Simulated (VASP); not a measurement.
# Br (P6_3/mmc) in VASP: further runs

Runs on Br. Level: PBE. Tasks: single point.

All numbers are computed with VASP 6.6.1; they aren't measurements. Logs are shortened: lines on timing, memory, paths and dates and some standing lists are left out, and cuts for length are marked.

## (1) The cell of the first run

The structure is hexagonal, space group P6_3/mmc (No. 194). Conventional cell: a = 3.010 Å, b = 3.010 Å, c = 9.208 Å, α = 90.00°, β = 90.00°, γ = 120.00°. Within 4.0 Å of Br (site symmetry -6m2) lie 6 Br at 3.01 Å.

## (2) Single point, PBE

INCAR

```
SYSTEM = Br
ALGO = Normal
EDIFF = 1E-6
ENCUT = 520
GGA = PE
ISIF = 2
ISMEAR = -1
LASPH = .True.
LCHARG = .False.
LREAL = .False.
LWAVE = .False.
NBANDS = 14
NELM = 60
PREC = Accurate
SIGMA = 0.05
```

KPOINTS

```
k-points
0
Gamma
  17 17 5
  0 0 0
```

POSCAR

```
Br
1.0
    3.0096025788      0.0000000000      0.0000000000
   -1.5048012894      2.6063922886      0.0000000000
    0.0000000000      0.0000000000      9.2084227032
Br
2
Direct
    0.3333333333      0.6666666667      0.2500000000
    0.6666666667      0.3333333333      0.7500000000
```

Potentials or basis: VASP PAW PBE potentials, release 64 (Br).

Command:

```
cat potpaw_PBE.64/Br/POTCAR > POTCAR
mpirun -np 1 vasp_std > vasp.out
```

OUTCAR:

```text
SYSTEM = Br
   EDIFF = 1E-6
   ENCUT = 520
   GGA = PE
   ISIF = 2
   ISMEAR = -1
   LASPH = .True.
   LREAL = .False.
   NELM = 60
   PREC = Accurate

 ion  position               nearest neighbor table
   1  0.333  0.667  0.250-
   2  0.667  0.333  0.750-

  LATTYP: Found a hexagonal cell.
 ALAT       =     3.0096025788
 C/A-ratio  =     3.0596806263

  Lattice vectors:

 A1 = (   3.0096025788,   0.0000000000,   0.0000000000)
 A2 = (  -1.5048012894,   2.6063922886,   0.0000000000)
 A3 = (   0.0000000000,   0.0000000000,   9.2084227032)

Analysis of symmetry for initial positions (statically):
=====================================================================
 Subroutine PRICEL returns:
 Original cell was already a primitive cell.

 Routine SETGRP: Setting up the symmetry group for a
 hexagonal supercell.

 Subroutine GETGRP returns: Found 24 space group operations
 (whereof 12 operations were pure point group operations)
 out of a pool of 24 trial point group operations.

The static configuration has the point symmetry D_3d.
 The point group associated with its full space group is D_6h.

Analysis of symmetry for dynamics (positions and initial velocities):
=====================================================================
 Subroutine PRICEL returns:
 Original cell was already a primitive cell.

 Routine SETGRP: Setting up the symmetry group for a
 hexagonal supercell.

 Subroutine GETGRP returns: Found 24 space group operations
 (whereof 12 operations were pure point group operations)
 out of a pool of 24 trial point group operations.

The dynamic configuration has the point symmetry D_3d.
 The point group associated with its full space group is D_6h.

 Subroutine INISYM returns: Found 24 space group operations
 (whereof 12 operations are pure point group operations),
 and found     1 'primitive' translations

----------------------------------------------------------------------------------------

                                     Primitive cell

  volume of cell :      72.2328

  direct lattice vectors                    reciprocal lattice vectors
     3.009602579  0.000000000  0.000000000     0.332269784  0.191836049  0.000000000
    -1.504801289  2.606392289  0.000000000     0.000000000  0.383672099  0.000000000
     0.000000000  0.000000000  9.208422703     0.000000000  0.000000000  0.108596231

  length of vectors
     3.009602579  3.009602579  9.208422703     0.383672099  0.383672099  0.108596231

[... 89 lines left out ...]
   TEBEG  =    0.0;   TEEND  =   0.0 temperature during run
   PSTRESS=    0.0 pullay stress
   NELECT =      14.0000    total number of electrons
   NUPDOWN=      -1.0000    fix difference up-down
   EMIN   =  10.00;   EMAX   =-10.00  energy-range for DOS
   EFERMI =   0.00;   METHOD = LEGACY
   ISMEAR =    -1;   SIGMA  =   0.05  broadening in eV -4-tet -1-fermi 0-gaus
   EFERMI_NEDOS =   21; number of points for ismear=-14 and -15
   IALGO  =     38    algorithm
   IMIX   =      4    mixing-type and parameters
     AMIX     =   0.40;   BMIX     =  1.00
     AMIX_MAG =   1.60;   BMIX_MAG =  1.00
  volume/ion in A,a.u.               =      36.12       243.73
  Fermi-wavevector in a.u.,A,eV,Ry     =   0.947413  1.790351 12.212478  0.897592
  Thomas-Fermi vector in A             =   2.075504
   LORBIT       =      0    0 simple, 1 ext, 2 COOP (PROOUT), +10 PAW based schemes
   GGA     = PE    functional components
   LHFCALC =     F    Hartree Fock is set to
   AEXX    =    0.0000 exact exchange contribution
   IVDW    =     0    specifies the selected vdW correction
   LEPSILON=     F    determine dielectric tensor
   LRPA    =     F    only Hartree local field effects (RPA)
 non-spin polarized calculation
  energy-cutoff  :      520.00
  volume of cell :       72.23
 maximum number of plane-waves:      1972
 NGX is ok and might be reduce to    24

 number of electron      14.0000001 magnetization

 Free energy of the ion-electron system (eV)
  ---------------------------------------------------
  ext. energy  EPLUGINS =         0.00000000
  ---------------------------------------------------
  free energy    TOTEN  =        -2.47019275 eV

  energy without entropy =       -2.45554283  energy(sigma->0) =       -2.46286779

 E-fermi :  -0.5282     XC(G=0):  -7.4584

 val. band max:       -0.5414770365   @ k =   0.3529   0.0588   0.0000
 cond. band min:      -0.4838443743   @ k =   0.4706  -0.0000   0.0000
 fundamental gap:      0.0576326622
 Fermi energy:        -0.5281915714

 k-point     1 :       0.0000    0.0000    0.0000
  band No.  band energies     occupation
      1     -16.1967      2.00000
      2     -16.1701      2.00000
      3      -3.8512      2.00000
      4      -3.2677      2.00000
      5       1.2226      0.00000
      6       1.2226      0.00000
      7       1.2285      0.00000
      8       1.2285      0.00000
      9       4.5470      0.00000
     10       8.1392      0.00000
     11      10.1697      0.00000
     12      10.4656      0.00000
     13      10.9282      0.00000
     14      13.2799      0.00000
[... 377 lines left out ...]
      1     -15.0054      2.00000
      2     -14.9852      2.00000
      3      -3.3093      2.00000
      4      -3.2993      2.00000
      5      -2.5688      2.00000
      6      -2.1456      2.00000
      7      -0.8781      1.99817
      8      -0.8648      1.99762
      9       6.6220      0.00000
     10       8.0809      0.00000
     11      10.0819      0.00000
     12      11.1963      0.00000
     13      11.2936      0.00000
     14      12.5067      0.00000

 [... further k-points ...]

------------------------ aborting loop because EDIFF is reached ----------------------------------------

  FORCE on cell =-STRESS in cart. coord.  units (eV):
  Direction    XX          YY          ZZ          XY          YZ          ZX
  --------------------------------------------------------------------------------------
  -------------------------------------------------------------------------------------
  Total        0.2288074      0.2288074     -0.0024046     -0.0000000     -0.0000000      0.0000000
  in kB        5.0751216      5.0751216     -0.0533368     -0.0000000     -0.0000000      0.0000000
  external PRESSURE =       3.3656355 kB  Pullay stress =       0.0000000 kB

 VOLUME and BASIS-vectors are now :
 -----------------------------------------------------------------------------
  energy-cutoff  :      520.00
  volume of cell :       72.23
      direct lattice vectors                 reciprocal lattice vectors
     3.009602579  0.000000000  0.000000000     0.332269784  0.191836049  0.000000000
    -1.504801289  2.606392289  0.000000000     0.000000000  0.383672099  0.000000000
     0.000000000  0.000000000  9.208422703     0.000000000  0.000000000  0.108596231

 POSITION                                       TOTAL-FORCE (eV/Angst)
 -----------------------------------------------------------------------------------
     -0.00000      1.73759      2.30211         0.000000     -0.000000      0.000000
      1.50480      0.86880      6.90632        -0.000000      0.000000      0.000000
 -----------------------------------------------------------------------------------
    total drift:                               -0.000000      0.000000      0.000000

  FREE ENERGIE OF THE ION-ELECTRON SYSTEM (eV)
  ---------------------------------------------------
  free  energy   TOTEN  =        -2.4701927523 eV

  energy  without entropy=       -2.4555428309  energy(sigma->0) =       -2.46286779
```

OSZICAR:

```text
N       E                     dE             d eps       ncg     rms          rms(c)
DAV:   1     0.887668745098E+02    0.88767E+02   -0.56663E+03  2772   0.822E+02
DAV:   2     0.376760928899E+01   -0.84999E+02   -0.80045E+02  3944   0.148E+02
DAV:   3    -0.249586016925E+01   -0.62635E+01   -0.61667E+01  3552   0.469E+01
DAV:   4    -0.255924283832E+01   -0.63383E-01   -0.63363E-01  3282   0.560E+00
DAV:   5    -0.255983686498E+01   -0.59403E-03   -0.59387E-03  3594   0.545E-01    0.692E+00
DAV:   6    -0.249777794429E+01    0.62059E-01   -0.37056E-02  3270   0.110E+00    0.428E+00
DAV:   7    -0.247060348631E+01    0.27174E-01   -0.81888E-02  3216   0.165E+00    0.172E-01
DAV:   8    -0.247017859752E+01    0.42489E-03   -0.27926E-03  3234   0.304E-01    0.425E-02
DAV:   9    -0.247018606902E+01   -0.74715E-05   -0.22178E-05  3702   0.334E-02    0.107E-02
DAV:  10    -0.247019229345E+01   -0.62244E-05   -0.15442E-05  3162   0.264E-02    0.289E-03
DAV:  11    -0.247019275230E+01   -0.45885E-06   -0.54559E-07  2844   0.531E-03
   1 F= -.24701928E+01 E0= -.24628678E+01  d E =-.146499E-01
```

stdout:

```text
POSCAR found type information on POSCAR Br
 POSCAR found :  1 types and       2 ions
 scaLAPACK will be used
 LDA part: xc-table for (Slater+PW92), standard interpolation
 POSCAR, INCAR and KPOINTS ok, starting setup
 FFT: planning ... GRIDC
 FFT: planning ... GRID_SOFT
 FFT: planning ... GRID
 WAVECAR not read
 entering main loop
```

It took 72 s on 1 thread of Intel Xeon (Emerald Rapids), shared host; peak memory 0.23 GiB.

What came out:

```
Free energy            : -2.4702 eV
Pressure               : 0.3 GPa
Band gap on the k mesh : zero (bands 7 and 8 overlap by 2.91 eV)
```

Caveat: this functional lacks dispersion, which binds layers or chains, so the pressure and a relaxed spacing across them are unreliable.

## (3) Single point, PBE

This run uses another cell than the first one, of 36.48 Å³/atom.

INCAR

```
PREC = Accurate
ENCUT = 520
EDIFF = 1E-6
ISMEAR = -1
SIGMA = 0.05
LREAL = F
LASPH = T
NELM = 80
ALGO = Normal
ISIF = 2
LWAVE = F
LCHARG = T
GGA = PE
LELF = T
LVHAR = T
NBANDS = 14
```

KPOINTS

```
Automatic mesh
0
Gamma
  17 17 5
```

POSCAR

```
Br
1.0
    3.0197019920      0.0000000000      0.0000000000
   -1.5098509960      2.6151386370      0.0000000000
    0.0000000000      0.0000000000      9.2393236821
Br
2
Direct
    0.3333333333      0.6666666667      0.2500000000
    0.6666666667      0.3333333333      0.7500000000
```

Potentials or basis: VASP PAW PBE potentials, release 64 (Br).

Command:

```
cat potpaw_PBE.64/Br/POTCAR > POTCAR
mpirun -np 1 vasp_std > vasp.out
```

Wall time 50 s (1 thread of Intel Xeon 8481C, shared host); peak memory 0.23 GiB.

Results (log left out):

```
Free energy            : -2.4712 eV
Pressure               : 0.1 GPa
Band gap on the k mesh : zero (bands 7 and 8 overlap by 2.85 eV)
```

Stress tensor (GPa, compression positive):
```
 0.14  0.00  0.00
 0.00  0.14  0.00
 0.00  0.00 -0.01
```

Levels at points of the mesh, in eV from the Fermi level:
```tsv
k point	band 4	band 5	band 6	band 7	band 8	band 9	band 10	band 11	band 12	band 13
(0.00, 0.00, 0.00)	-2.69	1.72	1.72	1.73	1.73	5.11	8.66	10.63	10.95	11.46
```

Caveat: this functional lacks dispersion, which binds layers or chains, so the pressure and a relaxed spacing across them are unreliable.

## (4) Single point, PBE

This run uses another cell than the first one, of 36.48 Å³/atom.

INCAR

```
SYSTEM = Br
PREC     = Accurate       ! precision mode
ENCUT    = 520            ! plane-wave cutoff, eV
EDIFF    = 1E-6           ! SCF threshold, eV
ISMEAR   = -1             ! smearing method
SIGMA    = 0.05           ! smearing width, eV
LREAL    = .False.        ! projectors in reciprocal space
LASPH    = .True.         ! aspherical terms in the spheres
NELM     = 60             ! most SCF steps
ALGO     = Normal         ! electronic algorithm
ISIF     = 2              ! what is computed and relaxed
LWAVE    = .False.        ! write WAVECAR
LCHARG   = .False.        ! write CHGCAR
GGA      = PE             ! functional
NBANDS   = 14             ! bands
```

KPOINTS

```
Automatic mesh
0
Gamma
  15 15 8
  0 0 0
```

POSCAR is that of step 3.

Potentials or basis: VASP PAW PBE potentials, release 64 (Br).

Command:

```
cat potpaw_PBE.64/Br/POTCAR > POTCAR
mpirun -np 1 vasp_std > vasp.out
```

OUTCAR:

```text
SYSTEM = Br
   PREC = Accurate
   ENCUT = 520
   EDIFF = 1E-6
   ISMEAR = -1
   LREAL = .False.
   LASPH = .True.
   NELM = 60
   ISIF = 2
   GGA = PE

 ion  position               nearest neighbor table
   1  0.333  0.667  0.250-
   2  0.667  0.333  0.750-

  LATTYP: Found a hexagonal cell.
 ALAT       =     3.0197019920
 C/A-ratio  =     3.0596806263

  Lattice vectors:

 A1 = (   3.0197019920,   0.0000000000,   0.0000000000)
 A2 = (  -1.5098509960,   2.6151386370,   0.0000000000)
 A3 = (   0.0000000000,   0.0000000000,   9.2393236821)

Analysis of symmetry for initial positions (statically):
=====================================================================
 Subroutine PRICEL returns:
 Original cell was already a primitive cell.

 Routine SETGRP: Setting up the symmetry group for a
 hexagonal supercell.

 Subroutine GETGRP returns: Found 24 space group operations
 (whereof 12 operations were pure point group operations)
 out of a pool of 24 trial point group operations.

The static configuration has the point symmetry D_3d.
[... 174 lines left out ...]
      3      -3.8784      2.00000
      4      -3.3071      2.00000
      5       1.1039      0.00000
      6       1.1039      0.00000
      7       1.1095      0.00000
      8       1.1095      0.00000
      9       4.4922      0.00000
     10       8.0387      0.00000
     11      10.0110      0.00000
     12      10.3310      0.00000
     13      10.8463      0.00000
     14      13.1708      0.00000
[... 377 lines left out ...]
      1     -14.0808      2.00000
      2     -14.0755      2.00000
      3      -5.1725      2.00000
      4      -5.1494      2.00000
      5      -2.6656      2.00000
      6      -2.6432      2.00000
      7      -1.4914      2.00000
      8      -1.3904      2.00000
      9       7.2908      0.00000
     10       8.1347      0.00000
     11      10.0275      0.00000
     12      10.5708      0.00000
     13      10.6630      0.00000
     14      11.2223      0.00000

 [... further k-points ...]

------------------------ aborting loop because EDIFF is reached ----------------------------------------

  FORCE on cell =-STRESS in cart. coord.  units (eV):
  Direction    XX          YY          ZZ          XY          YZ          ZX
  --------------------------------------------------------------------------------------
  -------------------------------------------------------------------------------------
  Total        0.0030876      0.0030876     -0.0046118      0.0000000     -0.0000000      0.0000000
  in kB        0.0678006      0.0678006     -0.1012695      0.0000000     -0.0000000      0.0000000
  external PRESSURE =       0.0114439 kB  Pullay stress =       0.0000000 kB

 VOLUME and BASIS-vectors are now :
 -----------------------------------------------------------------------------
  energy-cutoff  :      520.00
  volume of cell :       72.96
      direct lattice vectors                 reciprocal lattice vectors
     3.019701992  0.000000000  0.000000000     0.331158506  0.191194453  0.000000000
    -1.509850996  2.615138637  0.000000000     0.000000000  0.382388905  0.000000000
     0.000000000  0.000000000  9.239323682     0.000000000  0.000000000  0.108233030

 POSITION                                       TOTAL-FORCE (eV/Angst)
 -----------------------------------------------------------------------------------
     -0.00000      1.74343      2.30983         0.000000     -0.000000      0.000000
      1.50985      0.87171      6.92949        -0.000000      0.000000      0.000000
 -----------------------------------------------------------------------------------
    total drift:                               -0.000000      0.000000      0.000000

  FREE ENERGIE OF THE ION-ELECTRON SYSTEM (eV)
  ---------------------------------------------------
  free  energy   TOTEN  =        -2.4723219221 eV

  energy  without entropy=       -2.4557505211  energy(sigma->0) =       -2.46403622
```

Wall time 84 s (1 thread of Intel Xeon 8481C, shared host); peak memory 0.26 GiB.

Results:

| Item | Value |
| --- | --- |
| Free energy | -2.4723 eV |
| Pressure | 0.0 GPa |
| Band gap on the k mesh | zero (bands 7 and 8 overlap by 2.91 eV) |

Caveat: this functional lacks dispersion, which binds layers or chains, so the pressure and a relaxed spacing across them are unreliable.

## (5) Overview

```csv
cell,k mesh,gap on the mesh (eV),pressure (GPa)
"a = 3.010, b = 3.010, c = 9.208 Å, angles 90.0, 90.0, 120.0°, 2 atoms",17 × 17 × 5,none,0.3
"a = 3.020, b = 3.020, c = 9.239 Å, angles 90.0, 90.0, 120.0°, 2 atoms",17 × 17 × 5,none,0.1
"a = 3.020, b = 3.020, c = 9.239 Å, angles 90.0, 90.0, 120.0°, 2 atoms",15 × 15 × 8,none,0.0
```

Alike in all rows: task single point; level PBE; potentials or basis VASP PAW PBE potentials, release 64 (Br); no spin polarisation; cutoff (eV) 520; smearing fermi-dirac 0.05 eV.

Caveats: this functional lacks dispersion, which binds layers or chains, so the pressure and a relaxed spacing across them are unreliable.

Absolute energies hang on the potentials; compare differences alone.

The gap in the log of VASP goes by the Fermi energy; the results here count the filled bands.